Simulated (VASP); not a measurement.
# BaF2 (Fm-3m) in VASP: notebook

The runs below take BaF2 through single point, with PBE, r2SCAN.

Everything below comes from runs of VASP 6.6.1. Logs are shortened: lines on timing, memory, paths and dates and some standing lists are left out, and cuts for length are marked.

## Step 1: The cell of the first run

It takes space group Fm-3m (No. 225, cubic). Conventional cell: a = 6.132 Å, b = 6.132 Å, c = 6.132 Å, α = 90.00°, β = 90.00°, γ = 90.00°. Ba (site symmetry m-3m) has 8 F at 2.66 Å within 3.5 Å. F (site symmetry -43m) has 4 Ba at 2.66 Å and 6 F at 3.07 Å within 3.5 Å.

## Step 2: Single point, PBE (strain -1.0%)

INCAR reads:

```
PREC = Accurate ; ENCUT = 600
EDIFF = 1E-6 ; ISMEAR = -1
SIGMA = 0.02 ; LREAL = False
LASPH = True ; NELM = 120
ALGO = Normal ; ISIF = 2
LWAVE = False ; LCHARG = True
GGA = PE ; LELF = True
LVHAR = True ; NBANDS = 19
GGA_COMPAT = False
```

KPOINTS reads:

```
regular mesh
0
Gamma
  8 8 8
```

POSCAR reads:

```
BaF2
1.0
    0.0000000000      3.0661921341      3.0661921341
    3.0661921341      0.0000000000      3.0661921341
    3.0661921341      3.0661921341      0.0000000000
Ba F
1 2
Direct
    0.0000000000      0.0000000000      0.0000000000
    0.2500000000      0.2500000000      0.2500000000
    0.7500000000      0.7500000000      0.7500000000
```

Potentials or basis: VASP PAW PBE potentials, release 64 (Ba_sv, F).

The run is started by

```console
$ cat potpaw_PBE.64/Ba_sv/POTCAR potpaw_PBE.64/F/POTCAR > POTCAR
$ mpirun -np 1 vasp_std > vasp.out
```

OUTCAR:

```text
PREC = Accurate
   ENCUT = 600
   EDIFF = 1E-6
   ISMEAR = -1
   LREAL = False
   LASPH = True
   NELM = 120
   ISIF = 2
   GGA = PE

 ion  position               nearest neighbor table
   1  0.000  0.000  0.000-   3 2.66   3 2.66   2 2.66   3 2.66   2 2.66   2 2.66   3 2.66   2 2.66

   2  0.250  0.250  0.250-   1 2.66   1 2.66   1 2.66   1 2.66
   3  0.750  0.750  0.750-   1 2.66   1 2.66   1 2.66   1 2.66

  LATTYP: Found a face centered cubic cell.
 ALAT       =     6.1323842682

  Lattice vectors:

 A1 = (   0.0000000000,   3.0661921341,   3.0661921341)
 A2 = (   3.0661921341,   0.0000000000,   3.0661921341)
 A3 = (   3.0661921341,   3.0661921341,   0.0000000000)

Analysis of symmetry for initial positions (statically):
=====================================================================
 Subroutine PRICEL returns:
 Original cell was already a primitive cell.

 Routine SETGRP: Setting up the symmetry group for a
 face centered cubic supercell.

 Subroutine GETGRP returns: Found 48 space group operations
 (whereof 48 operations were pure point group operations)
 out of a pool of 48 trial point group operations.

The static configuration has the point symmetry O_h .

Analysis of symmetry for dynamics (positions and initial velocities):
=====================================================================
 Subroutine PRICEL returns:
 Original cell was already a primitive cell.

 Routine SETGRP: Setting up the symmetry group for a
 face centered cubic supercell.

 Subroutine GETGRP returns: Found 48 space group operations
 (whereof 48 operations were pure point group operations)
 out of a pool of 48 trial point group operations.

The dynamic configuration has the point symmetry O_h .

 Subroutine INISYM returns: Found 48 space group operations
 (whereof 48 operations are pure point group operations),
 and found     1 'primitive' translations

----------------------------------------------------------------------------------------

                                     Primitive cell

  volume of cell :      57.6538

  direct lattice vectors                    reciprocal lattice vectors
     0.000000000  3.066192134  3.066192134    -0.163068711  0.163068711  0.163068711
     3.066192134  0.000000000  3.066192134     0.163068711 -0.163068711  0.163068711
     3.066192134  3.066192134  0.000000000     0.163068711  0.163068711 -0.163068711

[... 82 lines left out ...]
   LASPH  =      T    aspherical Exc in radial PAW
   ENCUT  =  600.0 eV  44.10 Ry    6.64 a.u.   8.66  8.66  8.66*2*pi/ulx,y,z
   NELM   =    120;   NELMIN=  2; NELMDL= -5     # of ELM steps
   EDIFF  = 0.1E-05   stopping-criterion for ELM
   LREAL  =      F    real-space projection
   EDIFFG = 0.1E-04   stopping-criterion for IOM
   NSW    =      0    number of steps for IOM
   IBRION =     -1    ionic relax: 0-MD 1-quasi-New 2-CG
   NFREE  =      0    steps in history (QN), initial steepest desc. (CG)
   ISIF   =      2    stress and relaxation
   ISYM   =      2    0-nonsym 1-usesym 2-fastsym
   POTIM  = 0.5000    time-step for ionic-motion
   TEBEG  =    0.0;   TEEND  =   0.0 temperature during run
   PSTRESS=    0.0 pullay stress
   NELECT =      24.0000    total number of electrons
   NUPDOWN=      -1.0000    fix difference up-down
   EMIN   =  10.00;   EMAX   =-10.00  energy-range for DOS
   EFERMI =   0.00;   METHOD = LEGACY
   ISMEAR =    -1;   SIGMA  =   0.02  broadening in eV -4-tet -1-fermi 0-gaus
   EFERMI_NEDOS =   21; number of points for ismear=-14 and -15
   IALGO  =     38    algorithm
   IMIX   =      4    mixing-type and parameters
     AMIX     =   0.40;   BMIX     =  1.00
     AMIX_MAG =   1.60;   BMIX_MAG =  1.00
  volume/ion in A,a.u.               =      19.22       129.69
  Fermi-wavevector in a.u.,A,eV,Ry     =   1.222370  2.309944 20.329655  1.494187
  Thomas-Fermi vector in A             =   2.357519
   LORBIT       =      0    0 simple, 1 ext, 2 COOP (PROOUT), +10 PAW based schemes
   GGA     = PE    functional components
   LHFCALC =     F    Hartree Fock is set to
   AEXX    =    0.0000 exact exchange contribution
   IVDW    =     0    specifies the selected vdW correction
   LEPSILON=     F    determine dielectric tensor
   LRPA    =     F    only Hartree local field effects (RPA)
 non-spin polarized calculation
  energy-cutoff  :      600.00
  volume of cell :       57.65
 maximum number of plane-waves:      1964
   NGX = 17   NGY = 17   NGZ = 17

 number of electron      23.9999988 magnetization

 Free energy of the ion-electron system (eV)
  ---------------------------------------------------
  ext. energy  EPLUGINS =         0.00000000
  ---------------------------------------------------
  free energy    TOTEN  =       -17.06814565 eV

  energy without entropy =      -17.06814565  energy(sigma->0) =      -17.06814565

 E-fermi :  -1.4624     XC(G=0):  -8.8528

 val. band max:       -1.9310084697   @ k =  -0.2500   0.2500   0.0000
 cond. band min:       4.9745588631   @ k =   0.0000   0.0000   0.0000
 fundamental gap:      6.9055673328
 Fermi energy:        -1.4624254175

 k-point     1 :       0.0000    0.0000    0.0000
  band No.  band energies     occupation
      1     -24.9578      2.00000
      2     -20.9215      2.00000
      3     -20.8224      2.00000
      4      -9.7418      2.00000
      5      -9.7418      2.00000
      6      -9.7418      2.00000
[... 505 lines left out ...]
      6      -9.8957      2.00000
[... 11 lines left out ...]
     18      10.8911      0.00000
     19      12.3413      0.00000

 [... further k-points ...]

------------------------ aborting loop because EDIFF is reached ----------------------------------------

  FORCE on cell =-STRESS in cart. coord.  units (eV):
  Direction    XX          YY          ZZ          XY          YZ          ZX
  --------------------------------------------------------------------------------------
  -------------------------------------------------------------------------------------
  Total        1.6501672      1.6501672      1.6501672     -0.0000000      0.0000000      0.0000000
  in kB       45.8575062     45.8575062     45.8575062     -0.0000000      0.0000000      0.0000000
  external PRESSURE =      45.8575062 kB  Pullay stress =       0.0000000 kB

 VOLUME and BASIS-vectors are now :
 -----------------------------------------------------------------------------
  energy-cutoff  :      600.00
  volume of cell :       57.65
      direct lattice vectors                 reciprocal lattice vectors
     0.000000000  3.066192134  3.066192134    -0.163068711  0.163068711  0.163068711
     3.066192134  0.000000000  3.066192134     0.163068711 -0.163068711  0.163068711
     3.066192134  3.066192134  0.000000000     0.163068711  0.163068711 -0.163068711

 POSITION                                       TOTAL-FORCE (eV/Angst)
 -----------------------------------------------------------------------------------
      0.00000      0.00000      0.00000        -0.000000     -0.000000     -0.000000
      1.53310      1.53310      1.53310         0.000000      0.000000      0.000000
      4.59929      4.59929      4.59929        -0.000000     -0.000000     -0.000000
 -----------------------------------------------------------------------------------
    total drift:                                0.000000      0.000000      0.000000

  FREE ENERGIE OF THE ION-ELECTRON SYSTEM (eV)
  ---------------------------------------------------
  free  energy   TOTEN  =       -17.0681456545 eV

  energy  without entropy=      -17.0681456545  energy(sigma->0) =      -17.06814565
```

stdout:

```text
POSCAR found type information on POSCAR BaF
 POSCAR found :  2 types and       3 ions
 scaLAPACK will be used
 LDA part: xc-table for (Slater+PW92), standard interpolation
 POSCAR, INCAR and KPOINTS ok, starting setup
 FFT: planning ... GRIDC
 FFT: planning ... GRID_SOFT
 FFT: planning ... GRID
 WAVECAR not read
 entering main loop
```

It took 54 s on 1 thread of Intel Xeon 6975P-C (Granite Rapids), shared host; peak memory 0.21 GiB.

Results:

```
Free energy            : -17.0681 eV
Pressure               : 4.6 GPa
Band gap on the k mesh : 6.91 eV (least direct gap 7.00 eV)
```

Caveat: the cell differs from its parent crystal (strain -1.0%); the cell stands under pressure; spin-orbit coupling is left out, which moves the levels of the heavy elements. A k mesh can miss the band edges.

## Step 3: Single point, PBE (strain +1.0%)

INCAR reads:

```
SYSTEM = BaF2
PREC = Accurate
ENCUT = 600
EDIFF = 1E-6
ISMEAR = -1
SIGMA = 0.02
LREAL = .False.
LASPH = .True.
NELM = 120
ALGO = Normal
ISIF = 2
LWAVE = .False.
LCHARG = .False.
GGA = PE
NBANDS = 19
GGA_COMPAT = .False.
```

KPOINTS reads:

```
regular mesh
0
Gamma
  8 8 8
  0 0 0
```

POSCAR reads:

```
BaF2
1.0
    0.0000000000      3.1281354095      3.1281354095
    3.1281354095      0.0000000000      3.1281354095
    3.1281354095      3.1281354095      0.0000000000
Ba F
1 2
Direct
    0.0000000000      0.0000000000      0.0000000000
    0.2500000000      0.2500000000      0.2500000000
    0.7500000000      0.7500000000      0.7500000000
```

Potentials or basis: VASP PAW PBE potentials, release 64 (Ba_sv, F).

The run is started by

```console
$ cat potpaw_PBE.64/Ba_sv/POTCAR potpaw_PBE.64/F/POTCAR > POTCAR
$ mpirun -np 1 vasp_std > vasp.out
```

It took 36 s on 1 thread of Intel Xeon 6975P-C (Granite Rapids), shared host; peak memory 0.21 GiB.

The run converged. Its results:

```
Free energy            : -17.1302 eV
Pressure               : 0.6 GPa
Band gap on the k mesh : 6.65 eV (least direct gap 6.71 eV)
```

Levels at points of the mesh, in eV from the valence-band top:
```tsv
k point	band 9	band 10	band 11	band 12	band 13	band 14	band 15	band 16
(0.00, 0.00, 0.00)	-1.41	-0.06	-0.06	-0.06	6.65	9.08	9.08	11.17
(0.50, 0.00, 0.00)	-0.63	-0.35	-0.17	-0.17	8.94	9.07	9.07	9.68
(0.50, 0.50, 0.00)	-0.34	-0.32	-0.32	-0.10	7.19	8.86	10.50	11.73
```

Caveat: the cell differs from its parent crystal (strain +1.0%); spin-orbit coupling is left out, which moves the levels of the heavy elements. A k mesh can miss the band edges.

## Step 4: Single point, r2SCAN, non-collinear spin, zero start, spin-orbit coupling (strain +3.0%)

POSCAR reads:

```
BaF2
1.0
    0.0000000000      3.1900786849      3.1900786849
    3.1900786849      0.0000000000      3.1900786849
    3.1900786849      3.1900786849      0.0000000000
Ba F
1 2
Direct
    0.0000000000      0.0000000000      0.0000000000
    0.2500000000      0.2500000000      0.2500000000
    0.7500000000      0.7500000000      0.7500000000
```

INCAR.step1 reads:

```
SYSTEM = BaF2
ALGO     = Normal         ! electronic algorithm
EDIFF    = 1E-5           ! SCF threshold, eV
ENCUT    = 660            ! plane-wave cutoff, eV
GGA      = PE             ! functional
GGA_COMPAT= .False.      
ISMEAR   = 0              ! smearing method
LASPH    = .True.         ! aspherical terms in the spheres
LCHARG   = .False.        ! write CHGCAR
LREAL    = .False.        ! projectors in reciprocal space
LSORBIT  = .True.         ! spin-orbit coupling
LWAVE    = .True.         ! write WAVECAR
MAGMOM   = 0 0 0 0 0 0 0 0 0 ! initial moments
NBANDS   = 37             ! bands
NELM     = 200            ! most SCF steps
PREC     = Accurate       ! precision mode
SIGMA    = 0.01           ! smearing width, eV
```

INCAR.step2 reads:

```
SYSTEM = BaF2
ALGO     = Normal         ! electronic algorithm
EDIFF    = 1E-6           ! SCF threshold, eV
ENCUT    = 660            ! plane-wave cutoff, eV
GGA_COMPAT= .False.      
ISIF     = 2              ! what is computed and relaxed
ISMEAR   = 0              ! smearing method
ISTART   = 1            
LASPH    = .True.         ! aspherical terms in the spheres
LCHARG   = .True.         ! write CHGCAR
LMIXTAU  = .True.       
LORBIT   = 11             ! projections on sites
LORBMOM  = .True.       
LREAL    = .False.        ! projectors in reciprocal space
LSORBIT  = .True.         ! spin-orbit coupling
LVHAR    = .True.       
LWAVE    = .False.        ! write WAVECAR
MAGMOM   = 0 0 0 0 0 0 0 0 0 ! initial moments
METAGGA  = R2SCAN         ! meta-GGA
NBANDS   = 37             ! bands
NELM     = 200            ! most SCF steps
PREC     = Accurate       ! precision mode
SIGMA    = 0.01           ! smearing width, eV
```

KPOINTS reads:

```
k-points
0
Gamma
  8 8 8
  0 0 0
```

The run is started by

```console
$ cat potpaw_PBE.64/Ba_sv/POTCAR potpaw_PBE.64/F/POTCAR > POTCAR
$ cp INCAR.step1 INCAR
$ mpirun -np 1 vasp_ncl > vasp.out
$ cp INCAR.step2 INCAR
$ mpirun -np 1 vasp_ncl > vasp.out
```

Wall time 51 min (1 thread of Oxide Virtual Turin-like, shared host); peak memory 0.62 GiB.

The run converged. Its results:

| Property | Result |
| --- | --- |
| Free energy | -45.2013 eV |
| Pressure | -3.8 GPa |
| Net moment | 0.00 μB per cell |
| Valence electrons inside the program's atomic spheres | Ba 7.83; F 6.11 |

Moments on the atoms (μB; x, y, z):
```
Ba  0.00 0.00 0.00
F   0.00 0.00 0.00
F   0.00 0.00 0.00
```

Caveat: the cell differs from its parent crystal (strain +3.0%); the cell stands under tension; the PAW data sets were made with another functional, which shifts forces and pressure a little.

## Step 5: Single point, r2SCAN, non-collinear spin, zero start, spin-orbit coupling (strain +2.0%)

POSCAR reads:

```
BaF2
1.0
    0.0000000000      3.1591070472      3.1591070472
    3.1591070472      0.0000000000      3.1591070472
    3.1591070472      3.1591070472      0.0000000000
Ba F
1 2
Direct
    0.0000000000      0.0000000000      0.0000000000
    0.2500000000      0.2500000000      0.2500000000
    0.7500000000      0.7500000000      0.7500000000
```

INCAR.step1 reads:

```
PREC = Accurate
ENCUT = 660
ISMEAR = 0
SIGMA = 0.01
LREAL = F
LASPH = T
NELM = 200
MAGMOM = 0 0 0 0 0 0 0 0 0
LSORBIT = T
GGA_COMPAT = F
NBANDS = 37
GGA = PE
ALGO = Normal
EDIFF = 1E-5
LWAVE = T
LCHARG = F
```

INCAR.step2 reads:

```
PREC = Accurate
ENCUT = 660
EDIFF = 1E-6
ISMEAR = 0
SIGMA = 0.01
LREAL = F
LASPH = T
NELM = 200
ALGO = Normal
ISIF = 2
LWAVE = F
LCHARG = T
MAGMOM = 0 0 0 0 0 0 0 0 0
LORBIT = 11
LSORBIT = T
GGA_COMPAT = F
LORBMOM = T
METAGGA = R2SCAN
LMIXTAU = T
LVHAR = T
NBANDS = 37
ISTART = 1
```

KPOINTS reads:

```
Automatic mesh
0
Gamma
  8 8 8
```

The run is started by

```console
$ cat potpaw_PBE.64/Ba_sv/POTCAR potpaw_PBE.64/F/POTCAR > POTCAR
$ cp INCAR.step1 INCAR
$ mpirun -np 1 vasp_ncl > vasp.out
$ cp INCAR.step2 INCAR
$ mpirun -np 1 vasp_ncl > vasp.out
```

Run time: 45 min. Hardware: 1 thread of Oxide Virtual Turin-like, shared host; peak memory 0.61 GiB.

The run converged. Its results:

```yaml
Free_energy: -45.2348 eV
Pressure: -2.5 GPa
Net_moment: 0.00 μB per cell
Valence_electrons_inside_the_program's_atomic_spheres: Ba 7.84; F 6.12
```

Moments on the atoms (μB; x, y, z):
```
Ba  0.00 0.00 0.00
F   0.00 0.00 0.00
F   0.00 0.00 0.00
```

Caveat: the cell differs from its parent crystal (strain +2.0%); the PAW data sets were made with another functional, which shifts forces and pressure a little.

## Step 6: The runs side by side

```csv
level,spin,cell,cutoff (eV),smearing,gap on the mesh (eV),pressure (GPa),moment (μB)
PBE,off,"a = 4.336 Å, angles 60.0°, 3 atoms",600,fermi-dirac 0.02 eV,6.91,4.6,-
PBE,off,"a = 4.424 Å, angles 60.0°, 3 atoms",600,fermi-dirac 0.02 eV,6.65,0.6,-
r2SCAN,"non-collinear, zero start, SOC","a = 4.511 Å, angles 60.0°, 3 atoms",660,gaussian 0.01 eV,-,-3.8,0.00
r2SCAN,"non-collinear, zero start, SOC","a = 4.468 Å, angles 60.0°, 3 atoms",660,gaussian 0.01 eV,-,-2.5,0.00
```

Alike in all rows: task single point; potentials or basis VASP PAW PBE potentials, release 64 (Ba_sv, F); k mesh 8 × 8 × 8.

Caveats: spin-orbit coupling is left out, which moves the levels of the heavy elements (at least some runs); the PAW data sets were made with another functional, which shifts forces and pressure a little (at least some runs); the cell stands under pressure (at least some runs); the cell stands under tension (at least some runs).

Absolute energies hang on the potentials; compare differences alone.
